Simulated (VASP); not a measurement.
# Ni (P6_3/mmc) in VASP: notebook

Runs on Ni. Level: PBEsol. Tasks: single point.

Everything below comes from runs of VASP 6.6.1. Logs are shortened: lines on timing, memory, paths and dates and some standing lists are left out, and cuts for length are marked.

### Step 1. The cell of the first run

It takes space group P6_3/mmc (No. 194, hexagonal). Conventional cell: a = 2.412 Å, b = 2.412 Å, c = 7.902 Å, α = 90.00°, β = 90.00°, γ = 120.00°. Ni (site symmetry -3m) has 12 Ni at 2.41 to 2.42 Å within 3.2 Å. Within 3.2 Å of Ni (site symmetry -6m2) lie 12 Ni at 2.41 to 2.42 Å.

This isn't the form of Ni at room conditions, which is fcc.

### Step 2. Single point, PBEsol (9.95 Å³/atom)

The input, INCAR:

```
ALGO = Normal
EDIFF = 1E-6
ENCUT = 520
GGA = PS
ISIF = 2
ISMEAR = -1
LASPH = T
LCHARG = T
LELF = T
LREAL = F
LVHAR = T
LWAVE = F
NBANDS = 28
NELM = 80
PREC = Accurate
SIGMA = 0.1
```

The input, KPOINTS:

```
k-points
0
Gamma
  17 17 5
```

The input, POSCAR:

```
Ni
1.0
    2.4120572072      0.0000000000      0.0000000000
   -1.2060286036      2.0889028168      0.0000000000
    0.0000000000      0.0000000000      7.9017844475
Ni
4
Direct
    1.0000000000      1.0000000000      0.0000000000
    1.0000000000      1.0000000000      0.5000000000
    0.3333333333      0.6666666667      0.2500000000
    0.6666666667      0.3333333333      0.7500000000
```

Potentials or basis: VASP PAW PBE potentials, release 64 (Ni).

The run is started by

```sh
cat potpaw_PBE.64/Ni/POTCAR > POTCAR
mpirun -np 1 vasp_std > vasp.out
```

OUTCAR:

```text
EDIFF = 1E-6
   ENCUT = 520
   GGA = PS
   ISIF = 2
   ISMEAR = -1
   LASPH = T
   LREAL = F
   NELM = 80
   PREC = Accurate

 ion  position               nearest neighbor table
   1  0.000  0.000  0.000-   3 2.42   4 2.42   3 2.42   4 2.42   4 2.42   3 2.42
   2  0.000  0.000  0.500-   3 2.42   4 2.42   3 2.42   4 2.42   4 2.42   3 2.42
   3  0.333  0.667  0.250-   1 2.42   2 2.42   1 2.42   2 2.42   1 2.42   2 2.42
   4  0.667  0.333  0.750-   1 2.42   2 2.42   1 2.42   2 2.42   1 2.42   2 2.42

  LATTYP: Found a hexagonal cell.
 ALAT       =     2.4120572072
 C/A-ratio  =     3.2759523381

  Lattice vectors:

 A1 = (   2.4120572072,   0.0000000000,   0.0000000000)
 A2 = (  -1.2060286036,   2.0889028168,   0.0000000000)
 A3 = (   0.0000000000,   0.0000000000,   7.9017844475)

Analysis of symmetry for initial positions (statically):
=====================================================================
 Subroutine PRICEL returns:
 Original cell was already a primitive cell.

 Routine SETGRP: Setting up the symmetry group for a
 hexagonal supercell.

 Subroutine GETGRP returns: Found 24 space group operations
 (whereof 12 operations were pure point group operations)
 out of a pool of 24 trial point group operations.

The static configuration has the point symmetry D_3d.
 The point group associated with its full space group is D_6h.

Analysis of symmetry for dynamics (positions and initial velocities):
=====================================================================
 Subroutine PRICEL returns:
 Original cell was already a primitive cell.

 Routine SETGRP: Setting up the symmetry group for a
 hexagonal supercell.

 Subroutine GETGRP returns: Found 24 space group operations
 (whereof 12 operations were pure point group operations)
 out of a pool of 24 trial point group operations.

The dynamic configuration has the point symmetry D_3d.
 The point group associated with its full space group is D_6h.

 Subroutine INISYM returns: Found 24 space group operations
 (whereof 12 operations are pure point group operations),
 and found     1 'primitive' translations

----------------------------------------------------------------------------------------

                                     Primitive cell

  volume of cell :      39.8136

  direct lattice vectors                    reciprocal lattice vectors
     2.412057207  0.000000000  0.000000000     0.414583865  0.239360106  0.000000000
    -1.206028604  2.088902817  0.000000000     0.000000000  0.478720212  0.000000000
     0.000000000  0.000000000  7.901784447     0.000000000  0.000000000  0.126553693

  length of vectors
     2.412057207  2.412057207  7.901784447     0.478720212  0.478720212  0.126553693

  position of ions in fractional coordinates (direct lattice)
     0.000000000  0.000000000  0.000000000
     0.000000000  0.000000000  0.500000000
     0.333333333  0.666666667  0.250000000
     0.666666667  0.333333333  0.750000000

  ion indices of the primitive-cell ions
   primitive index   ion index
                 1           1
                 2           2
                 3           3
                 4           4

----------------------------------------------------------------------------------------

 KPOINTS: k-points

Automatic generation of k-mesh.
 Grid dimensions read from file:
 generate k-points for:   17   17    5

 Generating k-lattice:

  Cartesian coordinates                     Fractional coordinates (reciprocal lattice)
     0.024387286  0.014080006  0.000000000     0.058823529  0.000000000  0.000000000
     0.000000000  0.028160012  0.000000000     0.000000000  0.058823529  0.000000000
     0.000000000  0.000000000  0.025310739     0.000000000  0.000000000  0.200000000

  Length of vectors
     0.028160012  0.028160012  0.025310739

  Shift w.r.t. Gamma in fractional coordinates (k-lattice)
     0.000000000  0.000000000  0.000000000

 Subroutine IBZKPT returns following result:
 ===========================================

 Found     99 irreducible k-points:

 Following reciprocal coordinates:
            Coordinates               Weight
  0.000000  0.000000  0.000000      1.000000
  0.058824 -0.000000  0.000000      6.000000
  0.117647  0.000000  0.000000      6.000000
  0.176471  0.000000  0.000000      6.000000
  0.235294  0.000000  0.000000      6.000000
  0.294118  0.000000  0.000000      6.000000
[... 16 lines left out ...]
  0.411765  0.117647  0.000000     12.000000
  0.176471  0.176471  0.000000      6.000000
 [... further k-points ...]
   k-points           NKPTS =     99   k-points in BZ     NKDIM =     99   number of bands    NBANDS=     28
   number of dos      NEDOS =    301   number of ions     NIONS =      4
   total plane-waves  NPLWV =  19440
   dimension x,y,z NGX =    18 NGY =   18 NGZ =   60
   dimension x,y,z NGXF=    36 NGYF=   36 NGZF=  120
   ions per type =               4
   NGX,Y,Z   is equivalent  to a cutoff of  12.41, 12.41, 12.62 a.u.
   NGXF,Y,Z  is equivalent  to a cutoff of  24.81, 24.81, 25.25 a.u.
 SYSTEM =  unknown system
   PREC   = accura    normal or accurate (medium, high low for compatibility)
   ISTART =      0    job   : 0-new  1-cont  2-samecut
   ICHARG =      2    charge: 1-file 2-atom 10-const
   ISPIN  =      1    spin polarized calculation?
   LNONCOLLINEAR =      F non collinear calculations
   LSORBIT =      F    spin-orbit coupling
   LASPH  =      T    aspherical Exc in radial PAW
   ENCUT  =  520.0 eV  38.22 Ry    6.18 a.u.   4.48  4.48 14.69*2*pi/ulx,y,z
   NELM   =     80;   NELMIN=  2; NELMDL= -5     # of ELM steps
   EDIFF  = 0.1E-05   stopping-criterion for ELM
   LREAL  =      F    real-space projection
   EDIFFG = 0.1E-04   stopping-criterion for IOM
   NSW    =      0    number of steps for IOM
   IBRION =     -1    ionic relax: 0-MD 1-quasi-New 2-CG
   NFREE  =      0    steps in history (QN), initial steepest desc. (CG)
   ISIF   =      2    stress and relaxation
   ISYM   =      2    0-nonsym 1-usesym 2-fastsym
   POTIM  = 0.5000    time-step for ionic-motion
   TEBEG  =    0.0;   TEEND  =   0.0 temperature during run
   PSTRESS=    0.0 pullay stress
   NELECT =      40.0000    total number of electrons
   NUPDOWN=      -1.0000    fix difference up-down
   EMIN   =  10.00;   EMAX   =-10.00  energy-range for DOS
   EFERMI =   0.00;   METHOD = LEGACY
   ISMEAR =    -1;   SIGMA  =   0.10  broadening in eV -4-tet -1-fermi 0-gaus
   EFERMI_NEDOS =   21; number of points for ismear=-14 and -15
   IALGO  =     38    algorithm
   IMIX   =      4    mixing-type and parameters
     AMIX     =   0.40;   BMIX     =  1.00
     AMIX_MAG =   1.60;   BMIX_MAG =  1.00
  volume/ion in A,a.u.               =       9.95        67.17
  Fermi-wavevector in a.u.,A,eV,Ry     =   1.639650  3.098489 36.578612  2.688452
  Thomas-Fermi vector in A             =   2.730420
   LORBIT       =      0    0 simple, 1 ext, 2 COOP (PROOUT), +10 PAW based schemes
   GGA     = PS    functional components
   LHFCALC =     F    Hartree Fock is set to
   AEXX    =    0.0000 exact exchange contribution
   IVDW    =     0    specifies the selected vdW correction
   LEPSILON=     F    determine dielectric tensor
   LRPA    =     F    only Hartree local field effects (RPA)
 non-spin polarized calculation
  energy-cutoff  :      520.00
  volume of cell :       39.81
 maximum number of plane-waves:      1095
 NGX is ok and might be reduce to    18
   NGX =  9   NGY =  9   NGZ = 29

 number of electron      39.9999949 magnetization

 Free energy of the ion-electron system (eV)
  ---------------------------------------------------
  ext. energy  EPLUGINS =         0.00000000
  ---------------------------------------------------
  free energy    TOTEN  =       -24.44294794 eV

  energy without entropy =      -24.10609654  energy(sigma->0) =      -24.27452224

 E-fermi :  10.3659     XC(G=0): -13.9711

 val. band max:       10.3631786223   @ k =   0.2353   0.1765   0.4000
 cond. band min:      10.3659166035   @ k =   0.3529   0.1765   0.0000
 fundamental gap:      0.0027379812
 Fermi energy:        10.3658983375

 k-point     1 :       0.0000    0.0000    0.0000
  band No.  band energies     occupation
      1       0.8025      2.00000
      2       3.1739      2.00000
      3       3.1744      2.00000
      4       5.3566      2.00000
      5       7.7729      2.00000
      6       7.8059      2.00000
[... 20 lines left out ...]
     27      25.8375      0.00000
     28      33.5688      0.00000

 k-point     2 :       0.0588   -0.0000    0.0000
  band No.  band energies     occupation
      1       0.9317      2.00000
      2       3.2869      2.00000
      3       3.2874      2.00000
      4       5.4423      2.00000
      5       7.6984      2.00000
      6       7.7684      2.00000
[... 20 lines left out ...]
     27      25.9288      0.00000
     28      32.7314      0.00000

 k-point     3 :       0.1176    0.0000    0.0000
  band No.  band energies     occupation
      1       1.3135      2.00000
      2       3.6136      2.00000
      3       3.6141      2.00000
      4       5.6825      2.00000
      5       7.5289      2.00000
      6       7.6715      2.00000
[... 20 lines left out ...]
     27      26.1966      0.00000
     28      30.1330      0.00000

 k-point     4 :       0.1765    0.0000    0.0000
  band No.  band energies     occupation
      1       1.9293      2.00000
      2       4.1110      2.00000
      3       4.1112      2.00000
      4       6.0175      2.00000
      5       7.3427      2.00000
      6       7.5142      2.00000
[... 578 lines left out ...]
     27      20.5707      0.00000
     28      21.2661      0.00000

 k-point    23 :       0.4118    0.1176    0.0000
  band No.  band energies     occupation
      1       5.6216      2.00000
      2       5.6759      2.00000
      3       6.0827      2.00000
      4       6.3891      2.00000
      5       6.7865      2.00000
      6       6.7888      2.00000
[... 20 lines left out ...]
     27      21.3847      0.00000
     28      21.9937      0.00000

 k-point    24 :       0.1765    0.1765    0.0000
  band No.  band energies     occupation
      1       3.9181      2.00000
      2       5.4130      2.00000
      3       5.4175      2.00000
      4       6.7371      2.00000
      5       6.8251      2.00000
      6       7.0219      2.00000
[... 20 lines left out ...]
     27      23.6604      0.00000
     28      25.5122      0.00000

 [... further k-points ...]
[... 5 lines left out ...]
  --------------------------------------------------------------------------------------
  -------------------------------------------------------------------------------------
  Total        2.5904362      2.5904362      2.5960449      0.0000000      0.0000000      0.0000000
  in kB      104.2443366    104.2443366    104.4700396      0.0000000      0.0000000      0.0000000
  external PRESSURE =     104.3195709 kB  Pullay stress =       0.0000000 kB

 VOLUME and BASIS-vectors are now :
 -----------------------------------------------------------------------------
  energy-cutoff  :      520.00
  volume of cell :       39.81
      direct lattice vectors                 reciprocal lattice vectors
     2.412057207  0.000000000  0.000000000     0.414583865  0.239360106  0.000000000
    -1.206028604  2.088902817  0.000000000     0.000000000  0.478720212  0.000000000
     0.000000000  0.000000000  7.901784447     0.000000000  0.000000000  0.126553693

 POSITION                                       TOTAL-FORCE (eV/Angst)
 -----------------------------------------------------------------------------------
      0.00000      0.00000      0.00000         0.000000     -0.000000     -0.000000
      0.00000      0.00000      3.95089         0.000000     -0.000000     -0.000000
     -0.00000      1.39260      1.97545         0.000000     -0.000000      0.000000
      1.20603      0.69630      5.92634        -0.000000      0.000000      0.000000
 -----------------------------------------------------------------------------------
    total drift:                                0.000000     -0.000000      0.000000

  FREE ENERGIE OF THE ION-ELECTRON SYSTEM (eV)
  ---------------------------------------------------
  free  energy   TOTEN  =       -24.4429479410 eV

  energy  without entropy=      -24.1060965362  energy(sigma->0) =      -24.27452224
```

It took 48 s on 1 thread of Intel Xeon 6975P-C (Granite Rapids), shared host; peak memory 0.2 GiB.

Results:

| Item | Value |
| --- | --- |
| Free energy | -24.4429 eV |
| Pressure | 10.4 GPa |
| Band gap on the k mesh | zero (bands 20 and 21 overlap by 0.65 eV) |

Levels at points of the mesh, in eV from the Fermi level:
| k point | band 18 | band 19 | band 20 | band 21 | band 22 | band 23 |
| --- | --- | --- | --- | --- | --- | --- |
| (0.00, 0.00, 0.00) | -0.77 | -0.77 | -0.50 | -0.50 | -0.42 | -0.09 |

Caveat: the cell stands under pressure; the PAW data sets were made with another functional, which shifts forces and pressure a little; the run has no spin polarisation.

### Step 3. Single point, PBEsol (10.37 Å³/atom)

This run uses another cell than the first one, of 10.37 Å³/atom.

The input, INCAR:

```
SYSTEM = Ni
PREC = Accurate
ENCUT = 520
EDIFF = 1E-7
ISMEAR = -1
SIGMA = 0.1
LREAL = .False.
LASPH = .True.
NELM = 80
ALGO = Normal
ISIF = 2
LWAVE = .False.
LCHARG = .False.
GGA = PS
NBANDS = 28
```

The input, KPOINTS:

```
Automatic mesh
0
Gamma
  17 17 5
  0 0 0
```

The input, POSCAR:

```
Ni
1.0
    2.4451031932      0.0000000000      0.0000000000
   -1.2225515966      2.1175214801      0.0000000000
    0.0000000000      0.0000000000      8.0100415225
Ni
4
Direct
    1.0000000000      1.0000000000      0.0000000000
    1.0000000000      1.0000000000      0.5000000000
    0.3333333333      0.6666666667      0.2500000000
    0.6666666667      0.3333333333      0.7500000000
```

Potentials or basis: VASP PAW PBE potentials, release 64 (Ni).

The run is started by

```sh
cat potpaw_PBE.64/Ni/POTCAR > POTCAR
mpirun -np 1 vasp_std > vasp.out
```

Run time: 57 s. Hardware: 1 thread of Intel Xeon 6975P-C (Granite Rapids), shared host; peak memory 0.2 GiB.

Results (log left out):

```
Free energy            : -24.4938 eV
Pressure               : 0.0 GPa
Band gap on the k mesh : zero (bands 20 and 21 overlap by 0.61 eV)
```

Levels at points of the mesh, in eV from the Fermi level:
| k point | band 17 | band 18 | band 19 | band 20 | band 21 | band 22 | band 23 | band 24 |
| --- | --- | --- | --- | --- | --- | --- | --- | --- |
| (0.00, 0.00, 0.00) | -1.04 | -0.72 | -0.72 | -0.48 | -0.48 | -0.33 | -0.09 | -0.09 |

Caveat: the PAW data sets were made with another functional, which shifts forces and pressure a little; the run has no spin polarisation. Spin polarisation is off, so any magnetic state and its effect on volume and gap are missing.

### Step 4. Single point, PBEsol (10.78 Å³/atom)

This run uses another cell than the first one, of 10.78 Å³/atom.

The input, INCAR:

```
SYSTEM = Ni
ALGO = Normal
EDIFF = 1E-6
ENCUT = 520
GGA = PS
ISIF = 2
ISMEAR = -1
LASPH = .TRUE.
LCHARG = .FALSE.
LREAL = .FALSE.
LWAVE = .FALSE.
NBANDS = 28
NELM = 100
PREC = Accurate
SIGMA = 0.1
```

The input, KPOINTS:

```
k-points
0
G
  17 17 5
  0 0 0
```

The input, POSCAR:

```
Ni
1.0
    2.4772792935      0.0000000000      0.0000000000
   -1.2386396467      2.1453868004      0.0000000000
    0.0000000000      0.0000000000      8.1154488935
Ni
4
Direct
    1.0000000000      1.0000000000      0.0000000000
    1.0000000000      1.0000000000      0.5000000000
    0.3333333333      0.6666666667      0.2500000000
    0.6666666667      0.3333333333      0.7500000000
```

The run is started by

```sh
cat potpaw_PBE.64/Ni/POTCAR > POTCAR
mpirun -np 1 vasp_std > vasp.out
```

Wall time 54 s (1 thread of Intel Xeon 6975P-C (Granite Rapids), shared host); peak memory 0.21 GiB.

It converged, with:

* Free energy: -24.4500 eV
* Pressure: -8.1 GPa
* Band gap on the k mesh: zero (bands 20 and 21 overlap by 0.57 eV)

Levels at points of the mesh, in eV from the Fermi level:
```csv
k point,band 17,band 18,band 19,band 20,band 21,band 22,band 23,band 24
"(0.00, 0.00, 0.00)",-0.99,-0.68,-0.68,-0.45,-0.45,-0.26,-0.09,-0.09
```

Caveat: the cell stands under tension; the PAW data sets were made with another functional, which shifts forces and pressure a little; the run has no spin polarisation. Spin polarisation is off, so any magnetic state and its effect on volume and gap are missing.

[end of part 1 of 2]
